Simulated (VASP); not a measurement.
A run of VASP 6.6.1:

POSCAR

```
SbAs
1.0
    2.0063081805      1.1583468461      3.8150498188
   -2.0063081805      1.1583468461      3.8150498188
    0.0000000000     -2.3166936922      3.8150498188
Sb As
1 1
Direct
    0.2291000000      0.2291000000      0.2291000000
    0.7709000000      0.7709000000      0.7709000000
```

INCAR.step1

```
SYSTEM = SbAs
  PREC = Accurate
  ENCUT = 550
  ISMEAR = -1
  SIGMA = 0.05
  LREAL = .FALSE.
  LASPH = .TRUE.
  NELM = 120
  NBANDS = 12
  GGA = PE
  ALGO = Normal
  EDIFF = 1E-5
  LWAVE = .TRUE.
  LCHARG = .FALSE.
  GGA_COMPAT = .FALSE.
```

INCAR.step2

```
SYSTEM = SbAs
  PREC = Accurate
  ENCUT = 550
  EDIFF = 1E-6
  ISMEAR = -1
  SIGMA = 0.05
  LREAL = .FALSE.
  LASPH = .TRUE.
  NELM = 120
  ALGO = Normal
  ISIF = 2
  LWAVE = .FALSE.
  LCHARG = .FALSE.
  METAGGA = R2SCAN
  LMIXTAU = .TRUE.
  NBANDS = 12
  ISTART = 1
  GGA_COMPAT = .FALSE.
```

The input KPOINTS:

```
regular mesh
0
G
  6 6 6
  0 0 0
```

Potentials or basis: VASP PAW PBE potentials, release 64 (Sb, As).

Launch:

```console
$ cat potpaw_PBE.64/Sb/POTCAR potpaw_PBE.64/As/POTCAR > POTCAR
$ cp INCAR.step1 INCAR
$ mpirun -np 1 vasp_std > vasp.out
$ cp INCAR.step2 INCAR
$ mpirun -np 1 vasp_std > vasp.out
```

Hardware: 1 thread of Intel Xeon 8259CL, on a shared host.

How long does it take, and how much memory?

It took 2.8 min on 1 thread of Intel Xeon 8259CL, on a shared host, peak memory 0.22 GiB. Counts: k points 32.
